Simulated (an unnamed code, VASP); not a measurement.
**BaSr2O2: VASP beside the unnamed code**

The input INCAR:

```
SYSTEM = BaSr2O2
ALGO = Normal
EDIFF = 1E-6
EDIFFG = -0.04
ENCUT = 600
GGA = PE
IBRION = 2
ISIF = 3
ISMEAR = 0
LASPH = .TRUE.
LCHARG = .FALSE.
LREAL = .FALSE.
LWAVE = .FALSE.
NELM = 80
NSW = 90
PREC = Accurate
SIGMA = 0.1
```

The input KPOINTS:

```
k-points
0
G
  6 6 2
  0 0 0
```

Contents of POSCAR:

```
BaSr2O2
1.0
    4.4695030239      0.0000000000      0.0000000000
   -2.2347515119      3.8707031610      0.0000000000
    0.0000000000      0.0000000000      7.5883405605
Ba Sr O
1 2 2
Direct
    0.0000000000      0.0000000000      0.0000000000
    0.3333333333      0.6666666667      0.6200000000
    0.6666666667      0.3333333333      0.3800000000
    0.3333333333      0.6666666667      0.2600000000
    0.6666666667      0.3333333333      0.7400000000
```

Input for the unnamed code:

```yaml
crystal:
  lattice:
    - [4.4695030239, 0.0, 0.0]
    - [-2.2347515119, 3.870703161, 0.0]
    - [0.0, 0.0, 7.5883405605]
  atoms:
    - { symbol: Ba, position: [0.0, 0.0, 0.0] }
    - { symbol: Sr, position: [0.3333333333, 0.6666666667, 0.62] }
    - { symbol: Sr, position: [0.6666666667, 0.3333333333, 0.38] }
    - { symbol: O, position: [0.3333333333, 0.6666666667, 0.26] }
    - { symbol: O, position: [0.6666666667, 0.3333333333, 0.74] }
basis:
  ecutwfc: 420
kpoints:
  mp_grid: { grid: [6, 6, 2] }
hamiltonian:
  xc: pbe
scf:
  occupations: { method: gaussian, width: 0.1 }
  lower_state_search: "off"
output:
  forces: true
  stress: true
  eigenvalues: true
relax:
  adjacent_minimum: "off"
  f_tol: 0.04
  max_steps: 70
  cell: { stress_tol: 0.4 }
```

Alike in both runs: task relaxation of cell and atoms; functional PBE; k mesh 6 × 6 × 2; occupations gaussian, width 0.1 eV; no spin polarisation.

```csv
,VASP,unnamed code
version,VASP 6.6.1,unnamed code
potentials or method,"VASP PAW PBE potentials, release 64 (Ba_sv, Sr_sv, O)","scalar-relativistic, plane waves, PAW"
plane-wave cutoff (eV),600,420
valence electrons in the cell,42,42
```

```tsv
	VASP	unnamed code	unnamed code less VASP
gap on the k mesh at the Fermi level, each at its own relaxed structure (eV)	none	none	-
relaxed volume (Å³/atom)	25.18	31.59	+6.405
relaxed length of the cell vector where the two differ most in proportion (Å)	3.853	4.220	+0.3671
```

A gap of «none» marks a metal or a gap that the smearing closes. One of these differences is far larger than is usual between the two programs; its cause wasn't traced.

The k mesh is coarse, so the values compare programs but aren't converged. Neither program's run includes spin-orbit coupling.

How long it took:

- unnamed code: 80 s of wall time on 1 thread of an Arm Neoverse V1, started by `dft run input.yaml --threads 1 --pin off --max-ram 2560MiB --backend cpu --events-out ev --progress --plain --runs-dir out`.

Each time is that of a single run on a host shared with other jobs, which can slow it. The unnamed code's time covers its whole relaxation, of 17 steps. The unnamed code was a development build. These times show the scale of the cost.
